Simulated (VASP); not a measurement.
# AcC: single point with PBEsol

The system is AcC.

```
CELL_PARAMETERS angstrom
4.38438 0.00000 0.00000
-2.19219 3.79698 0.00000
0.00000 0.00000 5.97523
ATOMIC_POSITIONS crystal
Ac 0.66667 0.33333 0.06271
Ac 0.33333 0.66667 0.56271
C 0.66667 0.33333 0.56249
C 0.33333 0.66667 0.06249
```

* Program: VASP 6.6.1
* Task: single point
* Functional: PBEsol
* Potentials or basis: VASP PAW PBE potentials, release 64 (Ac, C)
* Cutoff: 520 eV
* k mesh: 8 × 8 × 6
* Occupations: gaussian, width 0.05 eV
* Spin: no spin polarisation
* Dipole correction: no
* k mesh for the DOS: 12 × 12 × 9
* Occupations for the DOS: tetrahedron
* Further INCAR settings: ALGO = Normal; EDIFF = 1e-07; NBANDS = 23

```
Valence electrons inside the program's atomic spheres : Ac 8.50; C 2.25
```

Levels at points of the mesh, in eV from the Fermi level:
```
           k point  band 13  band 14  band 15  band 16  band 17  band 18
(0.00, 0.00, 0.00)    -1.21    -1.21    -0.12     0.39     1.06     2.67
(0.50, 0.00, 0.00)    -0.96    -0.36     0.10     0.53     1.65     1.83
```

It took 3.9 min on 1 thread of Intel(R) Xeon(R) Platinum 8259CL CPU @ 2.50GHz (Skylake/Cascade Lake), on a shared host, peak memory 0.39 GiB.

Caveat: spin-orbit coupling is left out, which moves the levels of the heavy elements.
